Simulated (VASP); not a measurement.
Crystal: MnS.

```
Mn S
1.0
     0.00000    2.60450    2.60450
     2.60450    0.00000    2.60450
     2.60450    2.60450    0.00000
Mn S
1 1
Direct
  0.00000 0.00000 0.00000
  0.50000 0.50000 0.50000
```

| Item | Value |
| --- | --- |
| Program | VASP 6.6.1 |
| Task | relaxation of cell and atoms |
| Functional | PBE |
| Potentials or basis | VASP PAW PBE potentials, release 64 (Mn_pv, S) |
| Cutoff | 500 eV |
| k mesh | 6 × 6 × 6 |
| Occupations | gaussian, width 0.1 eV |
| Spin | no spin polarisation |

At the start: pressure -23.3 GPa; volume 17.67 Å³/atom.

**Question.** How do energy, volume and symmetry change on relaxing?

**Answer.** Over 3 steps the energy falls by 462.0 meV/atom and the volume is 12.94 Å³/atom (-26.8 %); space group Fm-3m (No. 225, to 0.1 Å) before and after.

Step by step:
| step | energy change (eV) | largest force (eV/Å) | pressure (GPa) | volume (Å³) |
| --- | --- | --- | --- | --- |
| 1 | 0.0000 | 0.0000 | -23.30 | 35.33 |
| 2 | -0.8288 | 0.0000 | 15.77 | 23.75 |
| 3 | -0.9240 | 0.0000 | -0.13 | 25.88 |

Final structure:
```xyz
2
Lattice="0.0000 2.3477 2.3477 2.3477 0.0000 2.3477 2.3477 2.3477 0.0000" Properties=species:S:1:pos:R:3 pbc="T T T"
Mn    0.0000    0.0000    0.0000
S     2.3477    2.3477    2.3477
```

Caveat: the volume moved by over 15 % at a fixed basis, so the end points are rough; an odd number of electrons without spin polarisation forces a metal; a magnetic or distorted state may lie lower; the run has no spin polarisation.

Run time: the PBE cell relaxation behind this (2 atoms in its input) took 28 s on one MPI rank of Intel Xeon 8481C. Launch command: `mpirun -np 1 vasp_std > vasp.out`. The host was shared, so the time is rough.
